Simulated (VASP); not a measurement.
A run of VASP 6.6.1 is set up as follows.

The input INCAR:

```
PREC = Accurate
ENCUT = 400
EDIFF = 1E-6
ISMEAR = 0
SIGMA = 0.05
LREAL = False
LASPH = True
NELM = 120
ALGO = Normal
ISIF = 2
LWAVE = False
LCHARG = True
LDIPOL = True
IDIPOL = 3
DIPOL = 0.5 0.5 0.287
GGA = PE
IVDW = 12
LELF = True
LVHAR = True
LVACPOTAV = True
NBANDS = 18
GGA_COMPAT = False
NELMDL = -8
```

KPOINTS

```
Automatic mesh
0
Gamma
  6 6 1
```

POSCAR

```
InAsH2
1.0
    4.3353547912      0.0000000000      0.0000000000
   -2.1676773956      3.7545273836      0.0000000000
    0.0000000000      0.0000000000     18.6695326066
In As H
1 1 2
Direct
    0.3333333333      0.6666666667      0.2501151317
    0.6666666667      0.3333333333      0.2142528195
   -0.2922482844      0.0000000000      0.3427794761
    0.2922482844      0.0000000000      0.3427794761
```

Potentials or basis: VASP PAW PBE potentials, release 64 (In_d, As, H).

Launch:

```console
$ cat potpaw_PBE.64/In_d/POTCAR potpaw_PBE.64/As/POTCAR potpaw_PBE.64/H/POTCAR > POTCAR
$ mpirun -np 1 vasp_std > vasp.out
```

Q: Predict the dispersion energy per atom.

A: -0.105 eV.

Q: What does it give for the band gap on the k mesh?

A: 0.13 eV (least direct gap 0.38 eV).

Q: Estimate the largest force.

A: 1.229 eV/Å.

Forces in eV/Å, atoms in the order of the input:
```
In   0.000  0.296  1.193
As   0.000  0.494 -0.879
H   -0.816 -0.395 -0.157
H    0.816 -0.395 -0.157
```

Caveat: spin-orbit coupling is left out, which moves the levels of the heavy elements.

The PBE+D3(BJ) single point behind this (4 atoms in its input) needed 1.7 min (wall time) on one MPI rank of Intel Xeon 8481C. The host was shared with other jobs, which can slow a run.
